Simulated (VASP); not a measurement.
Set up this calculation in VASP 6.6.1, as the native input.

```yaml
Task: single point
Functional: PBE
Potentials_or_basis: VASP PAW PBE potentials, release 64 (Al, Ni)
Cutoff: 520 eV
k_mesh: 18 × 18 × 18
Occupations: gaussian, width 0.15 eV
Spin: no spin polarisation
Dipole_correction: no
Further_INCAR_settings: ALGO = Fast; EDIFF = 1e-07; NBANDS = 21
```

The structure of AlNi lies in POSCAR:

```
AlNi
1.0
   -2.8930835280      0.0000000000     -2.8930835280
    0.0000000000     -2.8930835280     -2.8930835280
   -2.8930835280     -2.8930835280      0.0000000000
Al Ni
2 2
Direct
    0.0000000000      0.0000000000     -0.0366619270
    0.5000000000      0.5000000000      0.5366619270
    0.2500000000      0.2500000000      0.2500000000
    0.7500000000      0.7500000000      0.7500000000
```

This cell differs from its parent crystal: atoms displaced along a vibrational mode.

The input as run:

INCAR

```
SYSTEM = AlNi
PREC = Accurate
ENCUT = 520
EDIFF = 1E-7
ISMEAR = 0
SIGMA = 0.15
LREAL = .False.
LASPH = .True.
NELM = 80
ALGO = Fast
ISIF = 2
LWAVE = .False.
LCHARG = .False.
GGA = PE
NBANDS = 21
```

KPOINTS

```
Automatic mesh
0
Gamma
  18 18 18
  0 0 0
```

Potentials or basis: VASP PAW PBE potentials, release 64 (Al, Ni).

Launch:

```sh
$ cat potpaw_PBE.64/Al/POTCAR potpaw_PBE.64/Ni/POTCAR > POTCAR
$ mpirun -np 1 vasp_std > vasp.out
```

It gave:

The pressure is 2.2 GPa and the largest force is 1.666 eV/Å. The band gap on the k mesh is zero (bands 13 and 14 overlap by 2.62 eV).

Caveat: the cell differs from its parent crystal (atoms displaced along a vibrational mode); forces of over 1 eV/Å act on the atoms, so gaps and moduli don't describe the material at rest.

Wall time 18 min on 1 thread of Oxide Virtual Turin-like Processor, with other jobs on the host, peak memory 0.75 GiB.
